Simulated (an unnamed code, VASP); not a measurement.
B in VASP and in the unnamed code

Contents of INCAR:

```
ALGO = Normal ; EDIFF = 1E-6
EDIFFG = -0.04 ; ENCUT = 600
GGA = PE ; IBRION = 2
ISIF = 3 ; ISMEAR = 0
LASPH = T ; LCHARG = F
LREAL = F ; LWAVE = F
NELM = 80 ; NSW = 90
PREC = Accurate ; SIGMA = 0.1
```

Contents of KPOINTS:

```
k-points
0
Gamma
  6 6 6
```

Contents of POSCAR:

```
B
1.0
    3.9484462200      0.0000000000      0.0000000000
   -1.9742231100      3.4194547300      0.0000000000
    0.0000000000      0.0000000000      3.0805994500
B
8
Direct
    0.5000000000      0.0000000000      0.5000000000
    0.0000000000      0.5000000000      0.5000000000
    0.5000000000      0.5000000000      0.5000000000
    0.3333333300      0.6666666700      0.0000000000
    0.6666666700      0.3333333300      0.0000000000
    0.3333333300      0.6666666700      0.5000000000
    0.6666666700      0.3333333300      0.5000000000
    0.0000000000      0.0000000000      0.0000000000
```

Input for the unnamed code:

```yaml
crystal:
  lattice:
    - [3.94844622, 0.0, 0.0]
    - [-1.97422311, 3.41945473, 0.0]
    - [0.0, 0.0, 3.08059945]
  atoms:
    - { symbol: B, position: [0.5, 0.0, 0.5] }
    - { symbol: B, position: [0.0, 0.5, 0.5] }
    - { symbol: B, position: [0.5, 0.5, 0.5] }
    - { symbol: B, position: [0.33333333, 0.66666667, 0.0] }
    - { symbol: B, position: [0.66666667, 0.33333333, 0.0] }
    - { symbol: B, position: [0.33333333, 0.66666667, 0.5] }
    - { symbol: B, position: [0.66666667, 0.33333333, 0.5] }
    - { symbol: B, position: [0.0, 0.0, 0.0] }
basis:
  ecutwfc: 420
kpoints:
  mp_grid: { grid: [6, 6, 6] }
hamiltonian:
  xc: pbe
scf:
  occupations: { method: gaussian, width: 0.1 }
  lower_state_search: "off"
output:
  forces: true
  stress: true
  eigenvalues: true
relax:
  adjacent_minimum: "off"
  f_tol: 0.04
  max_steps: 70
  cell: { stress_tol: 0.4 }
```

Alike in both runs: task relaxation of cell and atoms; functional PBE; k mesh 6 × 6 × 6; occupations gaussian, width 0.1 eV; no spin polarisation.

```csv
,VASP,unnamed code
version,VASP 6.6.1,unnamed code
potentials or method,"VASP PAW PBE potentials, release 64 (B), cutoff 600 eV","scalar-relativistic, plane waves, PAW"
valence electrons in the cell,24,24
```

The unnamed code gave:

| Item | Value |
| --- | --- |
| gap on the k mesh at the Fermi level, each at its own relaxed structure (eV) | none |
| relaxed volume (Å³/atom) | 10.51 |
| relaxed length of the cell vector where the two differ most in proportion (Å) | 5.607 |

**Question.** Which values does VASP return?

**Answer.** gap on the k mesh at the Fermi level, each at its own relaxed structure (eV): none; relaxed volume (Å³/atom): 10.44; relaxed length of the cell vector where the two differ most in proportion (Å): 5.592.

A gap of «none» marks a metal or a gap that the smearing closes.

Noted on VASP's run: the volume moved by over 15 %.

Time and hardware:

- unnamed code: 30 s of wall time on 1 thread of an Intel Xeon Platinum 8259CL (Skylake/Cascade Lake), started by `dft run input.yaml --threads 1 --pin off --max-ram 2048MiB --backend cpu --events-out ev --progress --plain --runs-dir out`.

Each time is that of a single run on a shared host, so it is rough. The unnamed code's time covers its whole relaxation, of 14 steps. The unnamed code was a development build.
